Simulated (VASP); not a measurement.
Runs of VASP 6.6.1 on Al2GaN3. The structure is that of space group I4/mmm (No. 139), or close to it. The cells are those of the table. 

| level | cell | k mesh | gap on the mesh (eV) | pressure (GPa) | largest force (eV/Å) |
| --- | --- | --- | --- | --- | --- |
| PBE | a = 6.619 Å, angles 154.2, 154.2, 36.8°, 6 atoms | 10 × 10 × 10 | (d) | -6.5 | 0.03 |
| r2SCAN | a = 6.427 Å, angles 154.2, 154.2, 36.8°, 6 atoms | 10 × 10 × 10 | 3.59 | 8.8 | 0.04 |
| r2SCAN | a = 6.493 Å, angles 154.2, 154.2, 36.8°, 6 atoms | 12 × 12 × 12 | (c) | 0.1 | 0.04 |
| PBE | a = 6.488 Å, angles 154.2, 154.2, 36.8°, 6 atoms | 10 × 10 × 10 | 2.72 | 7.9 | 0.02 |
| PBE | a = 6.421 Å, angles 154.2, 154.2, 36.8°, 6 atoms | 10 × 10 × 10 | 2.97 | 17.0 | 0.04 |
| PBE | a = 6.554 Å, angles 154.2, 154.2, 36.8°, 6 atoms | 10 × 10 × 10 | (b) | 0.1 | 0.02 |
| r2SCAN | a = 6.361 Å, angles 154.2, 154.2, 36.8°, 6 atoms | 10 × 10 × 10 | 3.85 | (a) | 0.05 |
| PBE | a = 6.683 Å, angles 154.2, 154.2, 36.8°, 6 atoms | 10 × 10 × 10 | 2.06 | -12.2 | 0.05 |

Alike in all rows: task single point; potentials or basis VASP PAW PBE potentials, release 64 (Al, N, Ga_d); no spin polarisation; cutoff (eV) 520; smearing gaussian 0.01 eV.

Problem. Fill in the values left out.

Solution. (a) 18.9; (b) 2.49; (c) 3.26; (d) 2.27.

Caveats: the cell stands under pressure (at least some runs); the PAW data sets were made with another functional, which shifts forces and pressure a little (at least some runs); the cell stands under tension (at least some runs).

A k mesh can miss the band edges, and the runs leave out spin-orbit coupling on Ga.

Wall times with 6 atoms in the input: PBE single point (5 runs), 3.3 to 6.5 min each; r2SCAN single point (3 runs), 17 to 33 min each. They ran on one MPI rank of Intel Xeon 6975P-C (Granite Rapids) or Intel Xeon Platinum 8259CL (Skylake/Cascade Lake). Launch command: `mpirun -np 1 vasp_std > vasp.out`. This isn't a like-for-like benchmark. The hosts were shared with other jobs, which can slow a run.
